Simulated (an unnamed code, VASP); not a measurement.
# Mg in VASP and in the unnamed code

```
Mg
1.0
     0.00000    2.28663    2.28663
     2.28663    0.00000    2.28663
     2.28663    2.28663    0.00000
Mg
1
Direct
  0.00000 0.00000 0.00000
```

Alike in both runs: task single point; functional PBE; k mesh 16 × 16 × 16; occupations gaussian, width 0.1 eV; no spin polarisation.

```csv
,VASP,unnamed code
version,VASP 6.6.1,unnamed code
potentials or method,"VASP PAW PBE potentials, release 64 (Mg)","scalar-relativistic, plane waves, PAW"
plane-wave cutoff (eV),600,420
valence electrons in the cell,2,10
```

|  | VASP | unnamed code | unnamed code less VASP |
| --- | --- | --- | --- |
| gap on the k mesh at the Fermi level (eV) | none | none | - |
| pressure (GPa) | -1.2 | -1.1 | +0.12 |

A gap of «none» marks a metal or a gap that the smearing closes. The functional is the same, so the differences come from potentials, cutoffs and numerics. VASP's potentials hold 2 valence electrons a cell and the unnamed code's 10, so a difference there can come from the potentials and not from the codes.

Run times:

|  | VASP | unnamed code |
| --- | --- | --- |
| wall time | not given | 5.8 s |
| run on | 1 core | 1 thread |
| processor | Intel Xeon Platinum 8259CL (Skylake/Cascade Lake) | not recorded |
| launch command | `mpirun -np 1 vasp_std > vasp.out` | `dft run input.yaml --threads 1 --pin off --max-ram 1331MiB --backend cpu --events-out ev --progress --plain --runs-dir out` |

Each time is that of a single run on a shared host, so it is rough. A time includes anything else that the run computed. The unnamed code was a development build.
